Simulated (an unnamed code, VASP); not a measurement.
# Hf in VASP and in the unnamed code

```
Hf
1.0
     0.00000    2.22000    2.28660
     2.22000    0.00000    2.28660
     2.22000    2.22000    0.00000
Hf
1
Direct
  0.00000 0.00000 0.00000
```

Change from the starting cell: strain +0.0300 x Voigt [0, 0, 1, 0, 0, 0], atoms carried along.

Alike in both runs: task single point; functional r2SCAN; k mesh 18 × 18 × 18; occupations gaussian, width 0.15 eV; no spin polarisation.

|  | VASP | unnamed code |
| --- | --- | --- |
| version | VASP 6.6.1 | unnamed code |
| potentials or method | VASP PAW PBE potentials, release 64 (Hf_pv) | scalar-relativistic, plane waves, PAW |
| plane-wave cutoff (eV) | 520 | 500 |
| valence electrons in the cell | 10 | 26 |

The unnamed code gave:

| Quantity | Value |
| --- | --- |
| gap on the k mesh at the Fermi level (eV) | none |
| pressure (GPa) | -0.4 |
| traceless stress, the component that is largest in VASP (GPa) | -1.14 |

Which values does VASP return?

gap on the k mesh at the Fermi level (eV): none; pressure (GPa): -0.9; traceless stress, the component that is largest in VASP (GPa): -1.15.

VASP's potentials were made for PBE, not for r2SCAN. A gap of «none» marks a metal or a gap that the smearing closes. With one functional, cell and mesh, what is left measures potentials, basis and numerics. VASP's potentials hold 10 valence electrons a cell and the unnamed code's 26, so a difference there can come from the potentials and not from the codes.

Spin-orbit coupling is off throughout.

How long it took:

|  | VASP | unnamed code |
| --- | --- | --- |
| wall time | not given | 22 s |
| run on | 1 core | 1 thread |
| processor | AMD EPYC 7R13 (Zen 3) | Arm Neoverse V1 |
| launch command | `mpirun -np 1 vasp_std > vasp.out` | `dft run input.yaml --threads 1 --pin off --max-ram 2560MiB --backend cpu --events-out ev --progress --plain --runs-dir out` |

Each run was timed once on a host shared with other jobs, which can slow it. A time includes anything else that the run computed. The unnamed code was a development build.
